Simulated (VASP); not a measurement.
# Mo6Se13 (a cell with a defect) in VASP: a series of runs, part 2 of 2

VASP 6.6.1.

## Step 3: Single point, PBE, collinear spin (atoms taken out, then relaxed in part)

INCAR

```
ALGO = Normal
EDIFF = 1E-7
ENCUT = 520
GGA = PE
ISIF = 2
ISMEAR = 0
ISPIN = 2
LASPH = T
LCHARG = F
LMAXMIX = 4
LORBIT = 11
LREAL = Auto
LUSENCCL = F
LWAVE = F
MAGMOM = 0 0 0 0 0 0 0 0 0 0 0 0 0 0 0 0 0.167 0 0.167 0.167 0 0 0 0 0 0 0 0 0 0.167 0 0.167 0.167 0 0 0 0 0
NBANDS = 191
NELECT = 323.0
NELM = 150
PREC = Accurate
SIGMA = 0.01
```

KPOINTS

```
Automatic mesh
0
Gamma
  2 2 2
  0.5 0.5 0.5
```

POSCAR

```
Mo6Se13
1.0
   -4.9814417626      4.7933945709     -7.4957540085
    6.6419223501      1.9173578284     -7.4957540085
   -1.6604805875     -6.7107523993     -7.4957540085
Mo Se
12 26
Direct
    0.8728602947      0.9486671252      0.1781603289
    0.4102055868      0.5627757135      0.0267064485
    0.1780476390      0.8730972118      0.9485087254
    0.7176968312      0.4874491089      0.7946044558
    0.0243141751      0.4113218331      0.5640517406
    0.6407583020      0.2561583696      0.1028337243
    0.9489875704      0.1792198404      0.8715429850
    0.4849118563      0.7952909520      0.7193733937
    0.2568294136      0.1039887783      0.6387580101
    0.7946625715      0.7165091775      0.4884818272
    0.3346356733      0.3331241100      0.3318937929
    0.5655272398      0.0233733947      0.4106755674
    0.3613330268      0.8997945653      0.5151791806
    0.1302323054      0.2094971747      0.4366888351
    0.6710356363      0.8213042197      0.2840784593
    0.4397624250      0.1288615631      0.2079623780
    0.9784096144      0.7476667820      0.0546528061
    0.2828426812      0.6686938439      0.8248817901
    0.9008066523      0.5168711529      0.3630513974
    0.2092052435      0.4392681908      0.1322557683
    0.7461458121      0.0545251948      0.9759551638
    0.5160636563      0.3605705484      0.8999919659
    0.0541162241      0.9782239635      0.7442461785
    0.5904000247      0.5925777626      0.5936085789
    0.8221090099      0.2846073506      0.6699098102
    0.5101512392      0.0486127776      0.6639973930
    0.2790108240      0.3582751132      0.5855278507
    0.8198135747      0.9701432353      0.4328569778
    0.5885268833      0.2775556933      0.3566716020
    0.1244672506      0.8935454449      0.2005559580
    0.4316816968      0.8174723624      0.9736597286
    0.0467098041      0.6629287891      0.5089300603
    0.3550839065      0.5851713426      0.2783134045
    0.8949315561      0.2032812825      0.1247081556
    0.6648197441      0.5093235402      0.0487777099
    0.2028254481      0.1269884217      0.8929403087
    0.7390941548      0.7412869866      0.7423730371
    0.9708620018      0.4333930945      0.8186658979
```

Potentials or basis: VASP PAW PBE potentials, release 64 (Mo_sv, Se).

Started as:

```sh
$ cat potpaw_PBE.64/Mo_sv/POTCAR potpaw_PBE.64/Se/POTCAR > POTCAR
$ mpirun -np 1 vasp_std > vasp.out
```

Wall time 7.6 min (1 × NVIDIA H100 80GB with 1 thread of AMD EPYC 7R13 (Zen 3), shared host); peak memory 2.1 GiB.

Results (log left out):

| Property | Result |
| --- | --- |
| Free energy | -247.4697 eV |
| Largest force | 0.035 eV/Å |
| Net moment | 1.50 μB per cell |
| Site moments | Mo -0.00, +0.02, +0.01 (each value once); Se +0.00, +0.01, +0.14, +0.13 (each value once) μB |
| Valence electrons inside the program's atomic spheres | Mo 12.34, 12.36, 12.35 (each value once); Se 3.85, 3.84, 3.79 (each value once) |

Forces in eV/Å, atoms in the order of the input:
```
Mo   0.007  0.000  0.002
Mo  -0.003  0.006  0.002
Mo   0.003  0.003 -0.003
Mo  -0.004  0.004 -0.001
Mo  -0.004 -0.005  0.002
Mo   0.005  0.001 -0.001
Mo  -0.002 -0.005 -0.001
Mo   0.001 -0.007  0.000
Mo   0.006  0.004  0.000
Mo   0.001 -0.004 -0.003
Mo  -0.004  0.001 -0.003
Mo  -0.007  0.003  0.000
Se   0.000  0.000  0.029
Se   0.006  0.000  0.035
Se  -0.003  0.005  0.035
Se   0.004  0.003  0.030
Se  -0.009 -0.007  0.029
Se  -0.003 -0.005  0.035
Se  -0.002  0.011  0.029
Se   0.011 -0.004  0.029
Se  -0.003  0.001  0.033
Se   0.001 -0.003  0.033
Se   0.000 -0.005  0.030
Se  -0.004  0.002  0.030
Se   0.002  0.003  0.033
Se   0.000  0.000 -0.031
Se   0.001  0.001 -0.032
Se  -0.001  0.001 -0.032
Se   0.005  0.001 -0.031
Se  -0.011 -0.006 -0.031
Se   0.000 -0.001 -0.032
Se   0.000  0.012 -0.031
Se   0.011 -0.006 -0.031
Se  -0.002  0.004 -0.031
Se  -0.002 -0.004 -0.031
Se  -0.001 -0.005 -0.031
Se  -0.004  0.004 -0.031
Se   0.004  0.000 -0.031
```

Levels at points of the mesh, in eV from the Fermi level:
Spin up:
| k point | band 158 | band 159 | band 160 | band 161 | band 162 | band 163 | band 164 | band 165 | band 166 | band 167 |
| --- | --- | --- | --- | --- | --- | --- | --- | --- | --- | --- |
| (0.25, 0.25, 0.25) | -0.66 | -0.65 | -0.62 | -0.23 | -0.19 | 0.08 | 0.09 | 0.15 | 1.22 | 1.24 |
Spin down:
```
           k point  band 158  band 159  band 160  band 161  band 162  band 163
(0.25, 0.25, 0.25)     -0.65     -0.63     -0.60      0.04      0.09      0.17
```

Caveat: the cell carries a net charge on a neutralising background, which shifts energy and pressure; the cell differs from its parent crystal (atoms taken out, then relaxed in part); the cell is charged against a uniform background, so pressure and absolute levels hang on convention.

## Step 4: Relaxation of the atoms, PBE (atoms taken out)

INCAR

```
PREC     = Accurate       # precision mode
ENCUT    = 520            # plane-wave cutoff, eV
EDIFF    = 1E-6           # SCF threshold, eV
ISMEAR   = 0              # smearing method
SIGMA    = 0.01           # smearing width, eV
LREAL    = Auto         
LASPH    = T              # aspherical terms in the spheres
NELM     = 100            # most SCF steps
ALGO     = Normal         # electronic algorithm
ISIF     = 2              # what is computed and relaxed
LWAVE    = F              # write WAVECAR
LCHARG   = F              # write CHGCAR
GGA      = PE             # functional
IBRION   = 2              # ionic algorithm
NSW      = 65             # ionic steps
EDIFFG   = -0.025         # ionic threshold
LUSENCCL = F
```

KPOINTS is that of step 3.

POSCAR

```
Mo6Se13
1.0
   -4.9814417626      4.7933945709     -7.4957540085
    6.6419223501      1.9173578284     -7.4957540085
   -1.6604805875     -6.7107523993     -7.4957540085
Mo Se
12 26
Direct
    0.8721674725      0.9504254057      0.1771561414
    0.4119638673      0.5617715260      0.0260136263
    0.1774967012      0.8753010870      0.9468064408
    0.7173925923      0.4870786303      0.7952865369
    0.0233099875      0.4106290109      0.5658100211
    0.6414403830      0.2558541308      0.1024632457
    0.9486170918      0.1799019215      0.8712387462
    0.4845985216      0.7951207788      0.7198416902
    0.2566592404      0.1044570748      0.6384446755
    0.7929602870      0.7159582396      0.4906857024
    0.3368395485      0.3314218255      0.3313428550
    0.5659955363      0.0230600601      0.4105053942
    0.3614980840      0.8999596224      0.5153442378
    0.1304360964      0.2105717628      0.4360797797
    0.6721102243      0.8206951643      0.2842822502
    0.4407864539      0.1278896110      0.2075455214
    0.9786400327      0.7491149831      0.0542227009
    0.2822336258      0.6688976348      0.8259563782
    0.9003765471      0.5171015711      0.3644995985
    0.2106534447      0.4388380855      0.1324861865
    0.7462892460      0.0545780295      0.9753011329
    0.5161164910      0.3599165176      0.9001353998
    0.0536993676      0.9792479924      0.7432742264
    0.5894280725      0.5921609060      0.5946326078
    0.8214549791      0.2847507844      0.6699626448
    0.5099716805      0.0484332189      0.6638178343
    0.2787971414      0.3588902006      0.5844540540
    0.8204286621      0.9690694386      0.4326432953
    0.5897637703      0.2768240843      0.3565032946
    0.1238233934      0.8941552599      0.1993505366
    0.4306079001      0.8172586799      0.9742748160
    0.0455043828      0.6622849318      0.5095398753
    0.3556937214      0.5839659212      0.2776695472
    0.8953768051      0.2036830707      0.1243511331
    0.6652215323      0.5089665177      0.0492229589
    0.2026571408      0.1282253088      0.8922086997
    0.7383625458      0.7411186793      0.7436099242
    0.9705049792      0.4338383435      0.8190676861
```

Potentials or basis: VASP PAW PBE potentials, release 64 (Mo_sv, Se).

Started as:

```sh
$ cat potpaw_PBE.64/Mo_sv/POTCAR potpaw_PBE.64/Se/POTCAR > POTCAR
$ mpirun -np 1 vasp_std > vasp.out
```

OUTCAR:

```text
PREC = Accurate
   ENCUT = 520
   EDIFF = 1E-6
   ISMEAR = 0
   LREAL = Auto
   LASPH = T
   NELM = 100
   ISIF = 2
   GGA = PE
   IBRION = 2
   NSW = 65
   EDIFFG = -0.025

 ion  position               nearest neighbor table
   1  0.872  0.950  0.177-  30 2.52  17 2.52  21 2.54  34 2.54  28 2.55  15 2.55   3 3.30   7 3.30
                             6 3.30  12 3.32  10 3.38
   2  0.412  0.562  0.026-  33 2.52  20 2.52  22 2.54  35 2.54  31 2.55  18 2.55  11 3.30   6 3.30
                             4 3.30   8 3.32   3 3.38
   3  0.177  0.875  0.947-  17 2.52  30 2.52  23 2.54  36 2.54  18 2.55  31 2.55   7 3.29   1 3.30
                             8 3.30   9 3.32   2 3.38
   4  0.717  0.487  0.795-  25 2.54  38 2.54  37 2.54  24 2.54  22 2.54  35 2.54  10 3.29   5 3.30
                             2 3.30   6 3.32   7 3.32   8 3.33
   5  0.023  0.411  0.566-  32 2.52  19 2.52  25 2.54  38 2.54  27 2.55  14 2.55  10 3.30   4 3.30
                             7 3.30   9 3.32  11 3.38
   6  0.641  0.256  0.102-  22 2.54  35 2.54  29 2.54  16 2.54  21 2.54  34 2.54  11 3.29   2 3.30
                             1 3.30   7 3.32   4 3.32  12 3.33
   7  0.949  0.180  0.871-  21 2.54  34 2.54  36 2.54  23 2.54  25 2.54  38 2.54   3 3.29   1 3.30
                             5 3.30   6 3.32   4 3.32   9 3.33
   8  0.485  0.795  0.720-  26 2.54  13 2.54  24 2.54  37 2.55  18 2.55  31 2.55   3 3.30   2 3.32
                            10 3.32   9 3.33  12 3.33   4 3.33
   9  0.257  0.104  0.638-  26 2.54  13 2.54  23 2.54  36 2.55  14 2.55  27 2.55  11 3.30   5 3.32
[... 19 lines left out ...]
  25  0.821  0.285  0.670-   5 2.54   4 2.54   7 2.54
  26  0.510  0.048  0.664-   9 2.54  12 2.54   8 2.54
  27  0.279  0.359  0.584-   9 2.55  11 2.55   5 2.55
  28  0.820  0.969  0.433-  12 2.55  10 2.55   1 2.55
  29  0.590  0.277  0.357-  11 2.54   6 2.54  12 2.55
  30  0.124  0.894  0.199-   1 2.52   3 2.52
  31  0.431  0.817  0.974-   8 2.55   3 2.55   2 2.55
  32  0.046  0.662  0.510-   5 2.52  10 2.52
  33  0.356  0.584  0.278-   2 2.52  11 2.52
  34  0.895  0.204  0.124-   7 2.54   1 2.54   6 2.54
  35  0.665  0.509  0.049-   6 2.54   2 2.54   4 2.54
  36  0.203  0.128  0.892-   3 2.54   7 2.54   9 2.55
  37  0.738  0.741  0.744-  10 2.54   4 2.54   8 2.55
  38  0.971  0.434  0.819-   4 2.54   5 2.54   7 2.54

  LATTYP: Found a trigonal (rhomboedric) cell.
 ALAT       =    10.1969466853
 COS(alpha) =     0.3105533652

  Lattice vectors:

 A1 = (  -4.9814417626,   4.7933945709,  -7.4957540085)
[... 223 lines left out ...]

 Free energy of the ion-electron system (eV)
  ---------------------------------------------------
  ext. energy  EPLUGINS =         0.00000000
  ---------------------------------------------------
  free energy    TOTEN  =      -243.04391635 eV

  energy without entropy =     -243.03941023  energy(sigma->0) =     -243.04166329

------------------------ aborting loop because EDIFF is reached ----------------------------------------

  FORCE on cell =-STRESS in cart. coord.  units (eV):
  Direction    XX          YY          ZZ          XY          YZ          ZX
  --------------------------------------------------------------------------------------
  -------------------------------------------------------------------------------------
  Total        2.6264559      2.6264559      2.4018806      0.0000000     -0.0000000      0.0000000
  in kB        4.5213048      4.5213048      4.1347103      0.0000001     -0.0000000      0.0000000
  external PRESSURE =       4.3924399 kB  Pullay stress =       0.0000000 kB
[... 491 lines left out ...]
--------------------------------------- Ionic step        8  -------------------------------------------

 number of electron     324.0000005 magnetization

 Free energy of the ion-electron system (eV)
  ---------------------------------------------------
  ext. energy  EPLUGINS =         0.00000000
  ---------------------------------------------------
  free energy    TOTEN  =      -243.10237775 eV

  energy without entropy =     -243.10237767  energy(sigma->0) =     -243.10237771

 E-fermi :   4.4099     XC(G=0):  -9.4274

 val. band max:        4.3774908771   @ k =   0.2500   0.2500   0.2500
 cond. band min:       4.4438713253   @ k =  -0.2500   0.2500   0.2500
 fundamental gap:      0.0663804482
 Fermi energy:         4.4098869102

 k-point     1 :       0.2500    0.2500    0.2500
  band No.  band energies     occupation
      1     -57.0440      2.00000
      2     -57.0413      2.00000
      3     -57.0413      2.00000
      4     -57.0341      2.00000
      5     -57.0341      2.00000
      6     -57.0317      2.00000
[... 166 lines left out ...]
    173       5.8253      0.00000
    174       5.8458      0.00000

 k-point     2 :      -0.2500    0.2500    0.2500
  band No.  band energies     occupation
      1     -57.0437      2.00000
      2     -57.0415      2.00000
      3     -57.0413      2.00000
      4     -57.0341      2.00000
      5     -57.0340      2.00000
      6     -57.0317      2.00000
[... 166 lines left out ...]
    173       5.8323      0.00000
    174       5.8665      0.00000
 [bands above 174 left out]

------------------------ aborting loop because EDIFF is reached ----------------------------------------

  FORCE on cell =-STRESS in cart. coord.  units (eV):
  Direction    XX          YY          ZZ          XY          YZ          ZX
  --------------------------------------------------------------------------------------
  -------------------------------------------------------------------------------------
  Total        1.9280311      1.9280311     -0.2983879      0.0000002     -0.0000000      0.0000000
  in kB        3.3190035      3.3190035     -0.5136589      0.0000003     -0.0000000      0.0000000
  external PRESSURE =       2.0414494 kB  Pullay stress =       0.0000000 kB
[... 53 lines left out ...]
  FREE ENERGIE OF THE ION-ELECTRON SYSTEM (eV)
  ---------------------------------------------------
  free  energy   TOTEN  =      -243.1023777544 eV

  energy  without entropy=     -243.1023776745  energy(sigma->0) =     -243.10237771

 reached required accuracy - stopping structural energy minimisation
```

OSZICAR:

```text
N       E                     dE             d eps       ncg     rms          rms(c)
DAV:   1     0.288846494892E+04    0.28885E+04   -0.17215E+05   928   0.152E+03
DAV:   2    -0.221358031568E+02   -0.29106E+04   -0.28268E+04   974   0.365E+02
DAV:   3    -0.247332697835E+03   -0.22520E+03   -0.21920E+03   920   0.857E+01
DAV:   4    -0.257063958832E+03   -0.97313E+01   -0.96595E+01  1032   0.160E+01
[... 83 lines left out ...]
DAV:   2    -0.243102369463E+03   -0.26530E-03   -0.28687E-03   864   0.129E-01    0.462E-02
DAV:   3    -0.243102373806E+03   -0.43426E-05   -0.59534E-05  1032   0.197E-02    0.319E-02
DAV:   4    -0.243102380267E+03   -0.64615E-05   -0.33349E-05   984   0.206E-02    0.188E-02
DAV:   5    -0.243102378165E+03    0.21019E-05   -0.24693E-05   992   0.179E-02    0.588E-03
DAV:   6    -0.243102377754E+03    0.41101E-06   -0.51175E-06   624   0.527E-03
   8 F= -.24310238E+03 E0= -.24310238E+03  d E =-.320999E-02
```

CONTCAR:

```text
Mo6Se13
    1.000000000000000
    -4.9814417626000003    4.7933945709000003   -7.4957540084999996
     6.6419223500999998    1.9173578283999999   -7.4957540084999996
    -1.6604805874999999   -6.7107523992999996   -7.4957540084999996
  Mo              Se
    12    26
Direct
     0.8743933231387192    0.9476386544303006    0.1776886889749742
     0.4091771160303005    0.5623040735749778    0.0282394769387158
     0.1767818145020717    0.8732622104343598    0.9495912547125137
     0.7181441479327585    0.4870912944337849    0.7945795951668407
     0.0238425350749760    0.4128548615387194    0.5630232698302970
     0.6407334412668425    0.2566056864327604    0.1024759098337885
[... 30 lines left out ...]
     0.7380271020620884    0.7413669693824751    0.7426184170840634
     0.9712594634310653    0.4327895633475313    0.8183533013876781

  0.00000000E+00  0.00000000E+00 -0.00000000E+00
  0.00000000E+00  0.00000000E+00 -0.00000000E+00
  0.00000000E+00  0.00000000E+00 -0.00000000E+00
  0.00000000E+00  0.00000000E+00 -0.00000000E+00
  0.00000000E+00  0.00000000E+00 -0.00000000E+00
  0.00000000E+00  0.00000000E+00 -0.00000000E+00
[... 30 lines left out ...]
  0.00000000E+00  0.00000000E+00 -0.00000000E+00
  0.00000000E+00  0.00000000E+00 -0.00000000E+00
```

Run time: 9.2 min. Hardware: 1 × NVIDIA H100 80GB with 1 thread of AMD EPYC 7R13 (Zen 3), shared host; peak memory 1.8 GiB.

Results:

| Quantity | Value |
| --- | --- |
| Free energy | -243.1024 eV |
| Energy gained by relaxing | 1.5 meV/atom |
| Ionic steps | 8 |
| Pressure after relaxing | 0.2 GPa |
| Largest force after relaxing | 0.022 eV/Å |
| Band gap on the k mesh | 0.07 eV |

Forces on the atoms (eV/Å):
```
Mo  -0.003 -0.007  0.007
Mo   0.007  0.001  0.007
Mo  -0.016 -0.011  0.001
Mo   0.018 -0.005  0.005
Mo  -0.004  0.006  0.007
Mo  -0.013 -0.013  0.005
Mo  -0.005  0.018  0.005
Mo   0.001 -0.015 -0.002
Mo   0.012  0.008 -0.002
Mo  -0.002  0.019  0.001
Mo   0.017 -0.008  0.001
Mo  -0.013  0.007 -0.002
Se   0.000  0.000  0.021
Se   0.009  0.008 -0.013
Se  -0.011  0.004 -0.013
Se   0.008 -0.005  0.006
Se   0.014  0.000 -0.008
Se   0.002 -0.012 -0.013
Se  -0.007 -0.012 -0.008
Se  -0.007  0.012 -0.008
Se   0.009 -0.014  0.008
Se   0.008  0.014  0.008
Se  -0.008 -0.005  0.006
Se   0.000  0.009  0.006
Se  -0.016  0.000  0.008
Se   0.000  0.000 -0.015
Se   0.009  0.005  0.010
Se  -0.009  0.005  0.010
Se   0.005 -0.008 -0.004
Se   0.008  0.006  0.003
Se   0.000 -0.010  0.010
Se   0.002 -0.010  0.003
Se  -0.010  0.004  0.003
Se   0.006 -0.015 -0.015
Se   0.010  0.013 -0.015
Se  -0.009 -0.001 -0.004
Se   0.004  0.008 -0.004
Se  -0.016  0.003 -0.015
```

The path:
```
step  energy change (eV)  largest force (eV/Å)  pressure (GPa)
   1              0.0000                0.1988            0.44
   2             -0.0207                0.1875            0.28
   3             -0.0365                0.1831           -0.10
   4             -0.0375                0.1513           -0.01
   5             -0.0513                0.1082            0.00
   6             -0.0553                0.0723            0.01
   7             -0.0582                0.0291            0.15
   8             -0.0585                0.0223            0.20
```

Final structure:
```xyz
38
Lattice="-4.9814 4.7934 -7.4958 6.6419 1.9174 -7.4958 -1.6605 -6.7108 -7.4958" Properties=species:S:1:pos:R:3 pbc="T T T"
Mo    1.6434    4.8158  -14.9894
Mo    1.6496    2.8500   -7.4937
Mo    3.3427   -3.8507  -14.9888
Mo   -1.6616   -0.9560  -14.9901
Mo    1.6885   -2.8724   -7.4937
Mo   -1.6576    2.8756   -7.4944
Mo   -4.9833   -0.9610  -14.9901
Mo    1.6777   -0.9902  -14.9878
Mo   -1.6418   -2.8454   -7.4921
Mo   -0.0248    1.9065  -14.9888
Mo    0.0030    0.0269   -7.4930
Mo   -3.3569    0.0009   -7.4921
Se    3.3210    0.0000  -13.3136
Se    0.0272   -1.8969   -5.8196
Se    1.6291    2.8893  -13.3154
Se   -1.6886    0.9584   -5.8265
Se    0.0258    5.7734  -13.3140
Se    1.6646   -2.9098  -13.3154
Se   -1.6549    2.8430  -13.3140
Se    1.6291    0.9704   -5.8182
Se   -4.9753   -2.8748  -13.3214
Se   -1.6646   -2.8714  -13.3214
Se    4.9952   -2.8515  -13.3223
Se    0.0143   -0.0242  -13.3223
Se   -3.3230   -0.0059  -13.3214
Se   -3.3210   -1.9174   -9.1659
Se    0.0262   -1.8968   -9.1653
Se    1.6296    2.8884  -16.6611
Se   -1.6889    0.9583   -9.1599
Se    5.0066    0.9813   -9.1688
Se    1.6652   -2.9090  -16.6611
Se    3.3280   -1.9504   -9.1688
Se    1.6283    0.9691   -9.1688
Se   -3.3147    3.8365   -9.1628
Se   -0.0047    3.8393   -9.1628
Se   -1.6466   -4.7686   -9.1599
Se    0.0146   -0.0244  -16.6557
Se   -3.3226   -0.0063  -16.6586
```

Caveat: the cell differs from its parent crystal (atoms taken out).
